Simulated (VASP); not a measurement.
# TbBOs (P4/mmm) in VASP: a series of runs

The runs below take TbBOs through single point, with PBE.

All numbers are computed with VASP 6.6.1; they aren't measurements. Logs are shortened: lines on timing, memory, paths and dates and some standing lists are left out, and cuts for length are marked.

## (1) The cell of the first run

Symmetry: P4/mmm, No. 123, tetragonal system. The conventional cell has a = 3.982 Å, b = 3.982 Å, c = 2.279 Å, α = 90.00°, β = 90.00°, γ = 90.00°. Within 1.5 Å of Tb (site symmetry 4/mmm) lie 2 B at 1.14 Å. Within 1.5 Å of B (site symmetry 4/mmm) lie 2 Tb at 1.14 Å. Os (site symmetry 4/mmm) has 2 Os at 2.28 Å and 4 B at 2.82 Å and 8 Tb at 3.04 Å within 3.1 Å.

The cell was generated, and may not be a known phase.

## (2) Single point, PBE

INCAR

```
SYSTEM = TbBOs
PREC     = Accurate       ! precision mode
ENCUT    = 600            ! plane-wave cutoff, eV
EDIFF    = 1E-6           ! SCF threshold, eV
ISMEAR   = 0              ! smearing method
SIGMA    = 0.1            ! smearing width, eV
LREAL    = .False.        ! projectors in reciprocal space
LASPH    = .True.         ! aspherical terms in the spheres
NELM     = 200            ! most SCF steps
ALGO     = Normal         ! electronic algorithm
ISIF     = 2              ! what is computed and relaxed
LWAVE    = .False.        ! write WAVECAR
LCHARG   = .False.        ! write CHGCAR
GGA      = PE             ! functional
NBANDS   = 17             ! bands
GGA_COMPAT= .False.      
LMAXMIX  = 6              ! l up to which the mixer works
```

KPOINTS

```
regular mesh
0
Gamma
  4 4 8
  0 0 0
```

POSCAR

```
TbBOs
1.0
    3.9817505800      0.0000000000      0.0000000000
    0.0000000000      3.9817505800      0.0000000000
    0.0000000000      0.0000000000      2.2786288500
Tb B Os
1 1 1
Direct
    0.5000000000      0.5000000000      0.0000000000
    0.5000000000      0.5000000000      0.5000000000
    0.0000000000      0.0000000000      0.5000000000
```

Potentials or basis: VASP PAW PBE potentials, release 64 (Tb_3, B, Os), 4f in core.

Launch:

```
$ cat potpaw_PBE.64/Tb_3/POTCAR potpaw_PBE.64/B/POTCAR potpaw_PBE.64/Os/POTCAR > POTCAR
$ mpirun -np 1 vasp_std > vasp.out
```

OUTCAR:

```text
SYSTEM = TbBOs
   PREC = Accurate
   ENCUT = 600
   EDIFF = 1E-6
   ISMEAR = 0
   LREAL = .False.
   LASPH = .True.
   NELM = 200
   ISIF = 2
   GGA = PE

 ion  position               nearest neighbor table
   1  0.500  0.500  0.000-   2 1.14   2 1.14   3 3.04   3 3.04   3 3.04   3 3.04   3 3.04   3 3.04
                             3 3.04   3 3.04
   2  0.500  0.500  0.500-   1 1.14   1 1.14
   3  0.000  0.000  0.500-   1 3.04   1 3.04   1 3.04   1 3.04   1 3.04   1 3.04   1 3.04   1 3.04

 -----------------------------------------------------------------------------
|                                                                             |
|           W    W    AA    RRRRR   N    N  II  N    N   GGGG   !!!           |
|           W    W   A  A   R    R  NN   N  II  NN   N  G    G  !!!           |
|           W    W  A    A  R    R  N N  N  II  N N  N  G       !!!           |
|           W WW W  AAAAAA  RRRRR   N  N N  II  N  N N  G  GGG   !            |
|           WW  WW  A    A  R   R   N   NN  II  N   NN  G    G                |
|           W    W  A    A  R    R  N    N  II  N    N   GGGG   !!!           |
|                                                                             |
|     The distance between some ions is very small. Please check the          |
|     nearest-neighbor list in the OUTCAR file.                               |
|     I HOPE YOU KNOW WHAT YOU ARE DOING!                                     |
|                                                                             |
 -----------------------------------------------------------------------------

  LATTYP: Found a simple tetragonal cell.
 ALAT       =     3.9817505800
 C/A-ratio  =     0.5722681027

  Lattice vectors:

 A1 = (   3.9817505800,   0.0000000000,   0.0000000000)
 A2 = (   0.0000000000,   3.9817505800,   0.0000000000)
 A3 = (   0.0000000000,   0.0000000000,   2.2786288500)

Analysis of symmetry for initial positions (statically):
=====================================================================
 Subroutine PRICEL returns:
 Original cell was already a primitive cell.

 Routine SETGRP: Setting up the symmetry group for a
 simple tetragonal supercell.

 Subroutine GETGRP returns: Found 16 space group operations
 (whereof 16 operations were pure point group operations)
 out of a pool of 16 trial point group operations.

The static configuration has the point symmetry D_4h.

Analysis of symmetry for dynamics (positions and initial velocities):
=====================================================================
 Subroutine PRICEL returns:
 Original cell was already a primitive cell.

[... 109 lines left out ...]
   EDIFF  = 0.1E-05   stopping-criterion for ELM
   LREAL  =      F    real-space projection
   EDIFFG = 0.1E-04   stopping-criterion for IOM
   NSW    =      0    number of steps for IOM
   IBRION =     -1    ionic relax: 0-MD 1-quasi-New 2-CG
   NFREE  =      0    steps in history (QN), initial steepest desc. (CG)
   ISIF   =      2    stress and relaxation
   ISYM   =      2    0-nonsym 1-usesym 2-fastsym
   POTIM  = 0.5000    time-step for ionic-motion
   TEBEG  =    0.0;   TEEND  =   0.0 temperature during run
   PSTRESS=    0.0 pullay stress
   NELECT =      20.0000    total number of electrons
   NUPDOWN=      -1.0000    fix difference up-down
   EMIN   =  10.00;   EMAX   =-10.00  energy-range for DOS
   EFERMI =   0.00;   METHOD = LEGACY
   ISMEAR =     0;   SIGMA  =   0.10  broadening in eV -4-tet -1-fermi 0-gaus
   EFERMI_NEDOS =   21; number of points for ismear=-14 and -15
   IALGO  =     38    algorithm
   IMIX   =      4    mixing-type and parameters
     AMIX     =   0.40;   BMIX     =  1.00
     AMIX_MAG =   1.60;   BMIX_MAG =  1.00
  volume/ion in A,a.u.               =      12.04        81.26
  Fermi-wavevector in a.u.,A,eV,Ry     =   1.344242  2.540250 24.585560  1.806988
  Thomas-Fermi vector in A             =   2.472252
   LORBIT       =      0    0 simple, 1 ext, 2 COOP (PROOUT), +10 PAW based schemes
   GGA     = PE    functional components
   LHFCALC =     F    Hartree Fock is set to
   AEXX    =    0.0000 exact exchange contribution
   IVDW    =     0    specifies the selected vdW correction
   LEPSILON=     F    determine dielectric tensor
   LRPA    =     F    only Hartree local field effects (RPA)
 non-spin polarized calculation
 Gauss-broadening in eV      SIGMA  =   0.10
  energy-cutoff  :      600.00
  volume of cell :       36.13
 maximum number of plane-waves:      1224
 NGX is ok and might be reduce to    32

 number of electron      20.0000000 magnetization

 Free energy of the ion-electron system (eV)
  ---------------------------------------------------
  ext. energy  EPLUGINS =         0.00000000
  ---------------------------------------------------
  free energy    TOTEN  =        39.43347780 eV

  energy without entropy =       39.44654133  energy(sigma->0) =       39.44000956

 E-fermi :   6.9327     XC(G=0): -12.7901

 val. band max:        6.8509196081   @ k =   0.2500   0.0000   0.5000
 cond. band min:       6.9343626575   @ k =   0.5000   0.2500   0.3750
 fundamental gap:      0.0834430494
 Fermi energy:         6.9327083056

 k-point     1 :       0.0000    0.0000    0.0000
  band No.  band energies     occupation
      1     -20.1562      2.00000
      2     -17.9132      2.00000
      3     -17.9132      2.00000
      4      -1.2319      2.00000
      5       1.0295      2.00000
      6       1.9338      2.00000
[... 457 lines left out ...]
      4      -2.2029      2.00000
      5      -2.2029      2.00000
      6       2.7245      2.00000
[... 9 lines left out ...]
     16      16.5835      0.00000
     17      16.6226      0.00000

 [... further k-points ...]
[... 5 lines left out ...]
  --------------------------------------------------------------------------------------
  -------------------------------------------------------------------------------------
  Total        3.6303440      3.6303440    255.7758426      0.0000000      0.0000000     -0.0000000
  in kB      161.0039987    161.0039987  11343.5348784      0.0000000      0.0000000     -0.0000000
  external PRESSURE =    3888.5142920 kB  Pullay stress =       0.0000000 kB

 VOLUME and BASIS-vectors are now :
 -----------------------------------------------------------------------------
  energy-cutoff  :      600.00
  volume of cell :       36.13
      direct lattice vectors                 reciprocal lattice vectors
     3.981750580  0.000000000  0.000000000     0.251145816  0.000000000  0.000000000
     0.000000000  3.981750580  0.000000000     0.000000000  0.251145816  0.000000000
     0.000000000  0.000000000  2.278628850     0.000000000  0.000000000  0.438860414

 POSITION                                       TOTAL-FORCE (eV/Angst)
 -----------------------------------------------------------------------------------
      1.99088      1.99088      0.00000         0.000000      0.000000      0.000000
      1.99088      1.99088      1.13931         0.000000      0.000000      0.000000
      0.00000      0.00000      1.13931         0.000000      0.000000      0.000000
 -----------------------------------------------------------------------------------
    total drift:                                0.000000     -0.000000     -0.000000

  FREE ENERGIE OF THE ION-ELECTRON SYSTEM (eV)
  ---------------------------------------------------
  free  energy   TOTEN  =        39.4334777981 eV

  energy  without entropy=       39.4465413257  energy(sigma->0) =       39.44000956
```

OSZICAR:

```text
N       E                     dE             d eps       ncg     rms          rms(c)
DAV:   1     0.174374034335E+03    0.17437E+03   -0.10982E+04  1020   0.130E+03
DAV:   2     0.220823360295E+02   -0.15229E+03   -0.14307E+03  1038   0.382E+02
DAV:   3     0.122306685532E+02   -0.98517E+01   -0.94971E+01  1454   0.747E+01
[... 14 lines left out ...]
DAV:  18     0.394332760530E+02    0.11972E-03   -0.50131E-05  1287   0.487E-02    0.648E-01
DAV:  19     0.394334333771E+02    0.15732E-03   -0.96012E-05  1345   0.635E-02    0.338E-01
DAV:  20     0.394334741585E+02    0.40781E-04   -0.42379E-05  1350   0.419E-02    0.112E-01
DAV:  21     0.394334782812E+02    0.41227E-05   -0.85820E-06  1296   0.188E-02    0.169E-02
DAV:  22     0.394334777981E+02   -0.48308E-06   -0.51627E-07   555   0.543E-03
   1 F= 0.39433478E+02 E0= 0.39440010E+02  d E =-.130635E-01
```

stdout:

```text
POSCAR found type information on POSCAR TbB Os
 POSCAR found :  3 types and       3 ions
 scaLAPACK will be used
 LDA part: xc-table for (Slater+PW92), standard interpolation
 -----------------------------------------------------------------------------
|                                                                             |
|           W    W    AA    RRRRR   N    N  II  N    N   GGGG   !!!           |
|           W    W   A  A   R    R  NN   N  II  NN   N  G    G  !!!           |
|           W    W  A    A  R    R  N N  N  II  N N  N  G       !!!           |
|           W WW W  AAAAAA  RRRRR   N  N N  II  N  N N  G  GGG   !            |
|           WW  WW  A    A  R   R   N   NN  II  N   NN  G    G                |
|           W    W  A    A  R    R  N    N  II  N    N   GGGG   !!!           |
|                                                                             |
|     The distance between some ions is very small. Please check the          |
|     nearest-neighbor list in the OUTCAR file.                               |
|     I HOPE YOU KNOW WHAT YOU ARE DOING!                                     |
|                                                                             |
 -----------------------------------------------------------------------------

 POSCAR, INCAR and KPOINTS ok, starting setup
 FFT: planning ... GRIDC
 FFT: planning ... GRID_SOFT
 FFT: planning ... GRID
 WAVECAR not read
 entering main loop
```

Run time: 13 s. Hardware: 1 thread of Intel Xeon 6975P-C (Granite Rapids), shared host; peak memory 0.17 GiB.

Results:

```yaml
Free_energy: 39.4335 eV
Pressure: 388.9 GPa
Band_gap_on_the_k_mesh: zero (bands 10 and 11 overlap by 4.79 eV)
```

Caveat: the k points lie up to 0.39 Å⁻¹ apart, too coarse for converged energies and pressures of a metal; atoms lie so close that the PAW spheres overlap strongly, which falsifies energies and pressures; spin-orbit coupling is left out, which moves the levels of the heavy elements; the 4f electrons are frozen in the core, so they carry no moment and show no levels. Spin polarisation is off, so any magnetic state and its effect on volume and gap are missing.

## (3) Single point, PBE

This run uses another cell than the first one, of 15.75 Å³/atom.

INCAR

```
ALGO = Normal
EDIFF = 1E-6
ENCUT = 600
GGA = PE
GGA_COMPAT = F
ISIF = 2
ISMEAR = 0
LASPH = T
LCHARG = F
LMAXMIX = 6
LREAL = F
LWAVE = F
NBANDS = 17
NELM = 200
PREC = Accurate
SIGMA = 0.1
```

KPOINTS

```
k-points
0
Gamma
  4 4 8
```

POSCAR

```
TbBOs
1.0
    3.0360940861      0.0000000000      0.0000000000
    0.0000000000      3.0360940861      0.0000000000
    0.0000000000      0.0000000000      5.1270149503
Tb B Os
1 1 1
Direct
    0.5000000000      0.5000000000      0.0000000000
    0.5000000000      0.5000000000      0.5000000000
    0.0000000000      0.0000000000      0.5000000000
```

Potentials or basis: VASP PAW PBE potentials, release 64 (Tb_3, B, Os), 4f in core.

Launch:

```
$ cat potpaw_PBE.64/Tb_3/POTCAR potpaw_PBE.64/B/POTCAR potpaw_PBE.64/Os/POTCAR > POTCAR
$ mpirun -np 1 vasp_std > vasp.out
```

OUTCAR:

```text
EDIFF = 1E-6
   ENCUT = 600
   GGA = PE
   ISIF = 2
   ISMEAR = 0
   LASPH = T
   LREAL = F
   NELM = 200
   PREC = Accurate

 ion  position               nearest neighbor table
   1  0.500  0.500  0.000-   2 2.56   2 2.56   3 3.34   3 3.34   3 3.34   3 3.34   3 3.34   3 3.34
                             3 3.34   3 3.34
   2  0.500  0.500  0.500-   3 2.15   3 2.15   3 2.15   3 2.15   1 2.56   1 2.56
   3  0.000  0.000  0.500-   2 2.15   2 2.15   2 2.15   2 2.15   1 3.34   1 3.34   1 3.34   1 3.34
                             1 3.34   1 3.34   1 3.34   1 3.34
[... 661 lines left out ...]
      6       2.6603      2.00000
[... 9 lines left out ...]
     16      12.0662      0.00000
     17      15.5856      0.00000

 [... further k-points ...]
[... 5 lines left out ...]
  --------------------------------------------------------------------------------------
  -------------------------------------------------------------------------------------
  Total        0.2118741      0.2118741      0.2520814      0.0000000     -0.0000000      0.0000000
  in kB        7.1827945      7.1827945      8.5458712      0.0000000     -0.0000000      0.0000000
  external PRESSURE =       7.6371534 kB  Pullay stress =       0.0000000 kB

 VOLUME and BASIS-vectors are now :
 -----------------------------------------------------------------------------
  energy-cutoff  :      600.00
  volume of cell :       47.26
      direct lattice vectors                 reciprocal lattice vectors
     3.036094086  0.000000000  0.000000000     0.329370557  0.000000000  0.000000000
     0.000000000  3.036094086  0.000000000     0.000000000  0.329370557  0.000000000
     0.000000000  0.000000000  5.127014950     0.000000000  0.000000000  0.195045267

 POSITION                                       TOTAL-FORCE (eV/Angst)
 -----------------------------------------------------------------------------------
      1.51805      1.51805      0.00000         0.000000      0.000000      0.000000
      1.51805      1.51805      2.56351         0.000000      0.000000      0.000000
      0.00000      0.00000      2.56351         0.000000      0.000000      0.000000
 -----------------------------------------------------------------------------------
    total drift:                                0.000000     -0.000000     -0.000000

  FREE ENERGIE OF THE ION-ELECTRON SYSTEM (eV)
  ---------------------------------------------------
  free  energy   TOTEN  =       -22.7389561676 eV

  energy  without entropy=      -22.7279280129  energy(sigma->0) =      -22.73344209
```

OSZICAR:

```text
N       E                     dE             d eps       ncg     rms          rms(c)
DAV:   1     0.970696795458E+02    0.97070E+02   -0.10295E+04  1020   0.123E+03
DAV:   2    -0.182826660859E+02   -0.11535E+03   -0.10973E+03  1047   0.326E+02
DAV:   3    -0.252571481954E+02   -0.69745E+01   -0.67318E+01  1390   0.563E+01
DAV:   4    -0.254050719571E+02   -0.14792E+00   -0.14678E+00  1143   0.771E+00
DAV:   5    -0.254069081910E+02   -0.18362E-02   -0.18349E-02  1368   0.873E-01    0.380E+01
DAV:   6    -0.252340168366E+02    0.17289E+00   -0.46181E+01  1450   0.283E+01    0.117E+01
DAV:   7    -0.233105456355E+02    0.19235E+01   -0.32757E+01  1407   0.223E+01    0.153E+01
DAV:   8    -0.228262721946E+02    0.48427E+00   -0.18575E+00  1251   0.572E+00    0.655E+00
DAV:   9    -0.227504360263E+02    0.75836E-01   -0.15565E-01  1356   0.219E+00    0.178E+00
DAV:  10    -0.227398027125E+02    0.10633E-01   -0.29107E-02  1462   0.931E-01    0.727E-01
DAV:  11    -0.227391981958E+02    0.60452E-03   -0.56822E-03  1272   0.372E-01    0.183E-01
DAV:  12    -0.227389753344E+02    0.22286E-03   -0.71364E-04  1291   0.175E-01    0.984E-02
DAV:  13    -0.227389619113E+02    0.13423E-04   -0.30434E-05  1094   0.341E-02    0.551E-02
DAV:  14    -0.227389561515E+02    0.57598E-05   -0.17779E-05  1267   0.197E-02    0.630E-03
DAV:  15    -0.227389561676E+02   -0.16172E-07   -0.78803E-07   566   0.594E-03
   1 F= -.22738956E+02 E0= -.22733442E+02  d E =-.110282E-01
```

It took 12 s on 1 thread of Intel Xeon 6975P-C (Granite Rapids), shared host; peak memory 0.19 GiB.

Results:

- Free energy: -22.7390 eV
- Pressure: 0.8 GPa
- Band gap on the k mesh: zero (bands 10 and 11 overlap by 2.25 eV)

Levels at points of the mesh, in eV from the Fermi level:
```csv
k point,band 6,band 7,band 8,band 9,band 10,band 11,band 12,band 13,band 14,band 15
"(0.00, 0.00, 0.00)",-4.31,-1.91,-1.25,-1.07,-1.07,-0.10,0.37,1.53,1.53,6.10
"(0.50, 0.00, 0.00)",-5.14,-4.34,-1.94,-1.23,-0.49,-0.07,0.82,3.97,4.65,5.80
"(0.50, 0.50, 0.00)",-3.67,-3.42,-2.45,-2.45,0.84,1.12,1.12,3.60,3.60,3.70
"(0.00, 0.00, 0.50)",-4.80,-2.04,-1.73,-1.24,-0.82,-0.82,-0.35,1.02,1.02,6.49
"(0.50, 0.00, 0.50)",-5.56,-5.21,-2.70,-0.65,0.09,0.67,1.59,3.07,4.50,5.10
"(0.50, 0.50, 0.50)",-3.20,-2.85,-2.85,-2.08,-1.47,-1.09,0.84,3.16,3.16,3.71
```

Caveat: the k points lie up to 0.52 Å⁻¹ apart, too coarse for converged energies and pressures of a metal; spin-orbit coupling is left out, which moves the levels of the heavy elements; the 4f electrons are frozen in the core, so they carry no moment and show no levels. Spin polarisation is off, so any magnetic state and its effect on volume and gap are missing.

(Part 1 of 2 ends here.)

The gap in the log of VASP goes by the Fermi energy; the results here count the filled bands.